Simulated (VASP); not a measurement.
Re:

```
CELL_PARAMETERS angstrom
2.76080 0.00000 0.00000
-1.38040 2.39092 0.00000
0.00000 0.00000 4.45820
ATOMIC_POSITIONS crystal
Re 0.33333 0.66667 0.25000
Re 0.66667 0.33333 0.75000
```

Base run:

* Program: VASP 6.6.1
* Functional: PBE
* Potentials or basis: VASP PAW PBE potentials, release 64 (Re)
* Cutoff: 600 eV
* k mesh: 14 × 14 × 8
* Occupations: gaussian, width 0.5 eV
* Spin: no spin polarisation

Its results: band gap on the k mesh zero (bands 7 and 8 overlap by 3.27 eV); pressure 6.4 GPa.

**Question.** The run is repeated on the same cell with these changes: occupations from gaussian, width 0.5 eV to gaussian, width 0.2 eV. What comes out?

**Answer.** Band gap on the k mesh zero (bands 7 and 8 overlap by 3.27 eV); pressure 5.8 GPa.

Caveats: the cell stands under pressure; spin-orbit coupling is left out, which moves the levels of the heavy elements; so wide a smearing shifts energies and pressures (at least some runs).

Cost: of two timed runs behind this (PBE single point; inputs of 2 atoms), the shorter took 23 s of wall time and the longer 33 s, on one MPI rank of Intel Xeon 8481C. Launch command: `mpirun -np 1 vasp_std > vasp.out`. The hosts were shared with other jobs, which can slow a run.
